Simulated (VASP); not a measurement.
# W24Se48F (a cell with a defect) in VASP: single point with PBE

Aim: the single point of W24Se48F (a cell with a defect) with PBE.

All numbers are computed with VASP 6.6.1; they aren't measurements. Logs are shortened: lines on timing, memory, paths and dates and some standing lists are left out, and cuts for length are marked.

## Step 1: The cell of the first run

The cell holds a defect, 73 atoms: a = 11.258 Å, b = 11.258 Å, c = 12.826 Å, α = 90.00°, β = 90.00°, γ = 120.00°.

## Step 2: Single point, PBE, collinear spin

Contents of INCAR:

```
PREC = Accurate
ENCUT = 520
EDIFF = 1E-6
ISMEAR = -1
SIGMA = 0.01
LREAL = Auto
LASPH = True
NELM = 150
ALGO = Normal
ISIF = 2
LWAVE = False
LCHARG = True
ISPIN = 2
MAGMOM = 0.01 0 0.05 0.01 0 0.05 0.01 0.01 0.01 0.01 0 0.01 -0.01 0.01 0 -0.01 0.04 0.01 0.01 0.05 0 0.01 0.01 0 0 0 0 0 0 0 0 0 0 0 0.01 0 0 0 0.01 0 0 0 0 0 0 0 0 0.01 0.07 0 0 0.01 0 0 0.01 0 0 0.07 0.01 0 0 0.01 0.01 0 0 0 0 0 0 0 0 0 0.23
LORBIT = 11
NUPDOWN = 1.0
LMAXMIX = 4
GGA = PE
LELF = True
LVHAR = True
NBANDS = 362
LUSENCCL = False
```

Contents of KPOINTS:

```
Automatic mesh
0
Gamma
  1 1 1
  0.25 0.25 0.25
```

Contents of POSCAR:

```
W24Se48F
1.0
    9.7497821000      5.6290394300      0.0000000000
   -9.7497821900      5.6290392600      0.0000000000
    0.0000000000      0.0000000000     12.8261208300
W Se F
24 48 1
Direct
    0.0003733872      0.1714987485      0.7467696685
    0.1678047540      0.0048962926      0.7468256480
    0.3300061244      0.3388214978      0.7418539967
   -0.0006459628      0.3280869194      0.2524042182
    0.1658497923      0.1617670329      0.2530728537
    0.3281892709     -0.0098552069      0.2584369853
    0.0010601936      0.6719631812      0.7472480672
    0.1673563201      0.5053819211      0.7471826538
    0.3336327294      0.8387111890      0.7474984157
   -0.0013857545      0.8278504113      0.2534105240
    0.1653372237      0.6608208038      0.2529467049
    0.3318933684      0.4938905227      0.2525084586
    0.5005041369      0.1720349483      0.7443517901
    0.6678347188      0.0031778132      0.7452420827
    0.8335437386      0.3378845556      0.7468412412
    0.4990705768      0.3274281737      0.2554705389
    0.6653998152      0.1610076181      0.2550517840
    0.8321139456     -0.0055798527      0.2527553765
    0.5008197882      0.6716740620      0.7463612831
    0.6672951317      0.5052386848      0.7448867141
    0.8342237614      0.8385787228      0.7472461181
    0.4990262694      0.8278111482      0.2536737368
    0.6660841600      0.6635430714      0.2549382657
    0.8317741458      0.4945960417      0.2533790257
    0.0000219765      0.3379198839      0.8791256647
    0.1683375266      0.1728908576      0.8776252890
    0.3357465049      0.0072665483      0.8788304078
   -0.0008904666      0.1620595326      0.3841678295
    0.1626988765     -0.0053844696      0.3869892593
    0.3315792279      0.3284710528      0.3855557784
    0.0006189245      0.3381966196      0.6152075210
    0.1639456855      0.1686099933      0.6131218553
    0.3327383410      0.0034344686      0.6143548860
   -0.0006559458      0.1614112645      0.1205184343
    0.1668117213     -0.0055747979      0.1224664901
    0.3344361151      0.3276747302      0.1212086663
    0.0010315685      0.8385447396      0.8795082433
    0.1671633285      0.6716856746      0.8798718763
    0.3339024828      0.5040541783      0.8777899530
   -0.0006817309      0.6615389089      0.3849056208
    0.1656477200      0.4942853165      0.3842998257
    0.3315046238      0.8244109140      0.3871354454
    0.0004622085      0.8375356775      0.6155889302
    0.1670211563      0.6717763282      0.6157052553
    0.3328078190      0.5074298708      0.6129711473
   -0.0014000922      0.6612228130      0.1210267719
    0.1658218922      0.4948110862      0.1200982760
    0.3324291456      0.8288555145      0.1223506328
    0.4953868204      0.3391525564      0.8713287632
    0.6656579534      0.1681395509      0.8754358507
    0.8337197811      0.0050094656      0.8791195833
    0.4985671477      0.1603204073      0.3878067317
    0.6664946034     -0.0059172446      0.3857458592
    0.8338506254      0.3291707280      0.3853403586
    0.4998460868      0.3387536630      0.6121893832
    0.6680187811      0.1710083900      0.6139181210
    0.8347740422      0.0043572270      0.6144829060
    0.4935002431      0.1548830329      0.1286543314
    0.6654005797     -0.0046773700      0.1215278587
    0.8308733898      0.3270685889      0.1220542065
    0.5010273973      0.8382968758      0.8786538151
    0.6668578135      0.6707055856      0.8784446326
    0.8326061813      0.5046429496      0.8777738140
    0.4980915662      0.6610223809      0.3852422775
    0.6667529806      0.4961180857      0.3861967360
    0.8334465322      0.8296825430      0.3856991576
    0.4993315662      0.8374116270      0.6148205763
    0.6677926404      0.6730050584      0.6142258524
    0.8351630691      0.5051151755      0.6146523259
    0.4998006373      0.6618332780      0.1214358590
    0.6645674020      0.4968767779      0.1245156678
    0.8322810532      0.8276989944      0.1209173857
    0.6251106515      0.3126317677      0.0001332437
```

Potentials or basis: VASP PAW PBE potentials, release 64 (W_sv, Se, F).

On the command line:

```console
> cat potpaw_PBE.64/W_sv/POTCAR potpaw_PBE.64/Se/POTCAR potpaw_PBE.64/F/POTCAR > POTCAR
> mpirun -np 1 vasp_std > vasp.out
```

OUTCAR:

```text
PREC = Accurate
   ENCUT = 520
   EDIFF = 1E-6
   ISMEAR = -1
   LREAL = Auto
   LASPH = True
   NELM = 150
   ISIF = 2
   ISPIN = 2
   LORBIT = 11
   NUPDOWN = 1.0
   GGA = PE

 ion  position               nearest neighbor table
   1  0.000  0.171  0.747-  26 2.52  31 2.52  57 2.53  32 2.53  51 2.53  25 2.53   3 3.21  14 3.24
                            21 3.25  15 3.25   8 3.26   2 3.26
   2  0.168  0.005  0.747-  33 2.52  26 2.53  43 2.53  27 2.53  37 2.53  32 2.53   9 3.24  13 3.24
                             7 3.25  21 3.25   1 3.26   3 3.26
   3  0.330  0.339  0.742-  49 2.49  45 2.51  32 2.51  39 2.53  55 2.53  26 2.54   8 3.21   1 3.21
                            19 3.25   2 3.26  13 3.29  20 3.29
   4  0.999  0.328  0.252-  28 2.52  41 2.52  60 2.52  34 2.53  47 2.53  54 2.53  12 3.24  11 3.24
                             5 3.24  18 3.25  17 3.26  24 3.26
   5  0.166  0.162  0.253-  28 2.52  35 2.53  30 2.53  34 2.53  36 2.53  29 2.53  12 3.24   4 3.24
                            16 3.25  18 3.25  10 3.26   6 3.26
   6  0.328  0.990  0.258-  58 2.49  42 2.51  29 2.51  52 2.54  35 2.54  48 2.54  11 3.21  10 3.21
                            22 3.25   5 3.26  17 3.29  16 3.29
   7  0.001  0.672  0.747-  43 2.52  44 2.52  63 2.52  37 2.53  38 2.53  69 2.53   9 3.24   8 3.25
                             2 3.25  21 3.25  20 3.25  15 3.26
   8  0.167  0.505  0.747-  39 2.52  44 2.52  45 2.53  31 2.53  38 2.53  25 2.53   3 3.21   7 3.25
                             9 3.25  19 3.25  15 3.25   1 3.26
   9  0.334  0.839  0.747-  33 2.52  44 2.53  61 2.53  27 2.53  67 2.53  38 2.53   2 3.24   7 3.24
[... 53 lines left out ...]
  47  0.166  0.495  0.120-   4 2.53  12 2.53  11 2.53
  48  0.332  0.829  0.122-  11 2.52  22 2.53   6 2.54
  49  0.495  0.339  0.871-  73 2.32   3 2.49  20 2.50  13 2.51
  50  0.666  0.168  0.875-  14 2.51  15 2.52  13 2.52
  51  0.834  0.005  0.879-  21 2.53  14 2.53   1 2.53
  52  0.499  0.160  0.388-  16 2.53  17 2.53   6 2.54
  53  0.666  0.994  0.386-  17 2.52  18 2.53  22 2.53
  54  0.834  0.329  0.385-  24 2.53  17 2.53   4 2.53
  55  0.500  0.339  0.612-  13 2.53   3 2.53  20 2.54
  56  0.668  0.171  0.614-  13 2.53  14 2.53  15 2.53
  57  0.835  0.004  0.614-  14 2.51  21 2.52   1 2.53
  58  0.494  0.155  0.129-  73 2.33   6 2.49  17 2.50  16 2.51
  59  0.665  0.995  0.122-  18 2.52  22 2.53  17 2.53
  60  0.831  0.327  0.122-   4 2.52  24 2.52  17 2.53
  61  0.501  0.838  0.879-   9 2.53  19 2.53  14 2.53
  62  0.667  0.671  0.878-  19 2.53  21 2.53  20 2.53
  63  0.833  0.505  0.878-  15 2.52   7 2.52  20 2.53
  64  0.498  0.661  0.385-  23 2.51  22 2.52  12 2.53
  65  0.667  0.496  0.386-  24 2.53  16 2.53  23 2.53
  66  0.833  0.830  0.386-  23 2.52  18 2.52  10 2.52
  67  0.499  0.837  0.615-  14 2.52  19 2.52   9 2.53
  68  0.668  0.673  0.614-  20 2.52  19 2.53  21 2.53
  69  0.835  0.505  0.615-  20 2.52  15 2.53   7 2.53
  70  0.500  0.662  0.121-  22 2.53  12 2.53  23 2.53
  71  0.665  0.497  0.125-  23 2.51  24 2.51  16 2.53
  72  0.832  0.828  0.121-  18 2.53  10 2.53  23 2.53
  73  0.625  0.313  0.000-  49 2.32  58 2.33

  LATTYP: Found a hexagonal cell.
 ALAT       =    11.2580786950
 C/A-ratio  =     1.1392815042

  Lattice vectors:

 A1 = (   9.7497821000,   5.6290394300,   0.0000000000)
 A2 = (  -9.7497821900,   5.6290392600,   0.0000000000)
 A3 = (   0.0000000000,   0.0000000000,  12.8261208300)

Analysis of symmetry for initial positions (statically):
=====================================================================
 Subroutine PRICEL returns:
 Original cell was already a primitive cell.

 Routine SETGRP: Setting up the symmetry group for a
 hexagonal supercell.

 Subroutine GETGRP returns: Found  1 space group operations
 (whereof  1 operations were pure point group operations)
 out of a pool of 24 trial point group operations.

The static configuration has the point symmetry C_1 .

Analysis of symmetry for dynamics (positions and initial velocities):
=====================================================================
 Subroutine PRICEL returns:
 Original cell was already a primitive cell.

 Routine SETGRP: Setting up the symmetry group for a
 hexagonal supercell.

 Subroutine GETGRP returns: Found  1 space group operations
 (whereof  1 operations were pure point group operations)
[... 251 lines left out ...]
   NUPDOWN=       1.0000    fix difference up-down
   EMIN   =  10.00;   EMAX   =-10.00  energy-range for DOS
   EFERMI =   0.00;   METHOD = LEGACY
   ISMEAR =    -1;   SIGMA  =   0.01  broadening in eV -4-tet -1-fermi 0-gaus
   EFERMI_NEDOS =   21; number of points for ismear=-14 and -15
   IALGO  =     38    algorithm
   IMIX   =      4    mixing-type and parameters
     AMIX     =   0.40;   BMIX     =  1.00
     AMIX_MAG =   1.60;   BMIX_MAG =  1.00
  volume/ion in A,a.u.               =      19.29       130.15
  Fermi-wavevector in a.u.,A,eV,Ry     =   1.252852  2.367547 21.356224  1.569638
  Thomas-Fermi vector in A             =   2.386733
   LORBIT       =     11    0 simple, 1 ext, 2 COOP (PROOUT), +10 PAW based schemes
   GGA     = PE    functional components
   LHFCALC =     F    Hartree Fock is set to
   AEXX    =    0.0000 exact exchange contribution
   IVDW    =     0    specifies the selected vdW correction
   LEPSILON=     F    determine dielectric tensor
   LRPA    =     F    only Hartree local field effects (RPA)
 spin polarized calculation
  energy-cutoff  :      520.00
  volume of cell :     1407.84
 maximum number of plane-waves:     37935
   NGX = 41   NGY = 41   NGZ = 47

 number of electron     631.0000027 magnetization       0.9998531

 Free energy of the ion-electron system (eV)
  ---------------------------------------------------
  ext. energy  EPLUGINS =         0.00000000
  ---------------------------------------------------
  free energy    TOTEN  =      -519.51514795 eV

  energy without entropy =     -519.51490705  energy(sigma->0) =     -519.51502750

 E-fermi :   6.2665     XC(G=0): -11.0084

 val. band max:        6.2902730476   @ k =  -0.2500   0.5000   0.2500
 cond. band min:       6.3280367994   @ k =   0.5000  -0.2500   0.2500
 fundamental gap:      0.0377637517
 Fermi energy:         6.5324076499

 spin component 1

 k-point     1 :       0.2500    0.2500    0.2500
  band No.  band energies     occupation
      1     -67.6095      1.00000
      2     -67.6083      1.00000
      3     -67.6071      1.00000
      4     -67.6064      1.00000
      5     -67.6043      1.00000
      6     -67.6029      1.00000
[... 1969 lines left out ...]
    326       8.5335      0.00000
    327       8.5692      0.00000
 Fermi energy:         6.2664708801

 spin component 2

 k-point     1 :       0.2500    0.2500    0.2500
  band No.  band energies     occupation
      1     -67.6012      1.00000
      2     -67.6000      1.00000
      3     -67.5985      1.00000
      4     -67.5978      1.00000
      5     -67.5958      1.00000
      6     -67.5944      1.00000
[... 1969 lines left out ...]
    326       8.5508      0.00000
    327       8.5924      0.00000
 [bands above 327 left out]

------------------------ aborting loop because EDIFF is reached ----------------------------------------

  FORCE on cell =-STRESS in cart. coord.  units (eV):
  Direction    XX          YY          ZZ          XY          YZ          ZX
  --------------------------------------------------------------------------------------
  -------------------------------------------------------------------------------------
  Total       59.5649060     58.6624657     51.2300261     -0.0460236     -1.0581855      1.0695071
  in kB       67.7870172     66.7600075     58.3016225     -0.0523765     -1.2042534      1.2171377
  external PRESSURE =      64.2828824 kB  Pullay stress =       0.0000000 kB

 VOLUME and BASIS-vectors are now :
 -----------------------------------------------------------------------------
  energy-cutoff  :      520.00
  volume of cell :     1407.84
      direct lattice vectors                 reciprocal lattice vectors
     9.749782100  5.629039430  0.000000000     0.051283196  0.088825103 -0.000000000
    -9.749782190  5.629039260  0.000000000    -0.051283198  0.088825103  0.000000000
     0.000000000  0.000000000 12.826120830     0.000000000 -0.000000000  0.077965896

 POSITION                                       TOTAL-FORCE (eV/Angst)
 -----------------------------------------------------------------------------------
     -1.66843      0.96747      9.57816         0.031069     -0.052003      0.012336
      1.58832      0.97214      9.57888         0.004684     -0.083489      0.028942
     -0.08595      3.76486      9.51511         0.035990     -0.060070     -0.000549
      6.54471      7.47222      3.23737        -0.021452      0.039715      0.019553
      0.03981      1.84417      3.24594        -0.002538      0.060851     -0.009862
     -6.45392      7.42095      3.31474        -0.007766      0.054730     -0.059553
[... 65 lines left out ...]
      0.04467      9.34409      1.55090        -0.017028     -0.010820     -0.036611
      3.04660      5.27859      0.00171         0.390445      0.646789     -0.000036
 -----------------------------------------------------------------------------------
    total drift:                                0.004109      0.010042     -0.002035

  FREE ENERGIE OF THE ION-ELECTRON SYSTEM (eV)
  ---------------------------------------------------
  free  energy   TOTEN  =      -519.5151479453 eV

  energy  without entropy=     -519.5149070496  energy(sigma->0) =     -519.51502750

 total charge

# of ion       s       p       d       tot
------------------------------------------
    1        2.315   6.285   3.399  11.999
    2        2.315   6.283   3.396  11.994
    3        2.320   6.289   3.413  12.023
    4        2.317   6.286   3.401  12.003
    5        2.315   6.283   3.396  11.994
    6        2.320   6.289   3.413  12.023
[... 65 lines left out ...]
   72        1.477   2.354   0.073   3.904
   73        1.757   4.311   0.000   6.067
--------------------------------------------------
tot        128.358 267.998  85.242 481.599

 magnetization (x)

# of ion       s       p       d       tot
------------------------------------------
    1        0.001   0.000   0.016   0.017
    2        0.001   0.000   0.018   0.019
    3        0.002   0.002   0.060   0.063
    4        0.001   0.001   0.033   0.035
    5        0.001   0.000   0.018   0.019
    6        0.002   0.001   0.058   0.061
[... 65 lines left out ...]
   72        0.000   0.002   0.000   0.002
   73        0.000   0.044   0.000   0.044
--------------------------------------------------
tot          0.053   0.204   0.548   0.805
```

Run time: 23 min. Hardware: 1 × NVIDIA H100 80GB with 1 thread of AMD EPYC 7R13 (Zen 3), shared host; peak memory 4.6 GiB.

Results:

| Item | Value |
| --- | --- |
| Free energy | -519.5151 eV |
| Pressure | 6.4 GPa |
| Largest force | 0.756 eV/Å |
| Net moment | 1.00 μB per cell |
| Site moments | W +0.02, +0.06, +0.04, +0.03, +0.01 (each value once); Se +0.00, +0.01, +0.02 (each value once); F +0.04 μB |
| Valence electrons inside the program's atomic spheres | W 12.00, 11.99, 12.02, 12.01 (each value once); Se 3.90, 3.91, 3.89 (each value once); F 6.07 |

Forces on the atoms (eV/Å):
```
W    0.031 -0.052  0.012
W    0.005 -0.083  0.029
W    0.036 -0.060 -0.001
W   -0.021  0.040  0.020
W   -0.003  0.061 -0.010
W   -0.008  0.055 -0.060
W    0.009 -0.032  0.055
W   -0.001 -0.092  0.010
W    0.013 -0.063  0.012
W   -0.019  0.059 -0.023
W   -0.002  0.058 -0.018
W   -0.023  0.056 -0.011
W   -0.001 -0.020  0.059
W    0.000 -0.076 -0.028
W   -0.005 -0.069 -0.006
W   -0.026  0.039 -0.021
W   -0.022  0.024 -0.024
W    0.002  0.055 -0.018
W   -0.017 -0.056  0.017
W   -0.002 -0.090  0.030
W   -0.005 -0.088  0.015
W   -0.038  0.066 -0.011
W   -0.017  0.046  0.009
W   -0.013  0.026 -0.053
Se   0.004  0.016  0.054
Se  -0.001 -0.004  0.047
Se  -0.004 -0.011  0.059
Se  -0.022 -0.033  0.062
Se  -0.009 -0.014  0.039
Se  -0.004 -0.029  0.035
Se  -0.005  0.022 -0.041
Se   0.004  0.035 -0.032
Se   0.004  0.016 -0.056
Se  -0.011 -0.018 -0.065
Se  -0.005 -0.019 -0.045
Se  -0.021 -0.044 -0.062
Se   0.001 -0.007  0.036
Se   0.012 -0.008  0.035
Se   0.016  0.004  0.066
Se  -0.014 -0.032  0.060
Se  -0.018 -0.031  0.041
Se  -0.005 -0.014  0.040
Se  -0.006  0.017 -0.047
Se   0.015  0.008 -0.051
Se   0.006  0.015 -0.051
Se  -0.012 -0.014 -0.053
Se  -0.016 -0.014 -0.042
Se  -0.024 -0.005 -0.048
Se   0.003 -0.049  0.149
Se   0.017  0.003  0.063
Se   0.003  0.003  0.053
Se  -0.017 -0.011  0.044
Se  -0.033 -0.027  0.025
Se  -0.010 -0.047  0.027
Se   0.006  0.003 -0.036
Se   0.004  0.006 -0.039
Se   0.012  0.007 -0.061
Se  -0.061 -0.015 -0.164
Se  -0.021 -0.026 -0.058
Se   0.000  0.001 -0.034
Se   0.012  0.005  0.048
Se   0.019  0.003  0.060
Se   0.006  0.006  0.066
Se  -0.021 -0.034  0.066
Se  -0.022 -0.031  0.037
Se  -0.017 -0.023  0.048
Se   0.009  0.012 -0.053
Se   0.028  0.001 -0.022
Se  -0.004 -0.019 -0.040
Se  -0.015 -0.021 -0.060
Se  -0.026 -0.024 -0.043
Se  -0.017 -0.011 -0.037
F    0.390  0.647  0.000
```

Caveat: spin-orbit coupling is left out, which moves the levels of the heavy elements; the total moment is fixed, so each spin has its own Fermi level and the state may be an excited one.
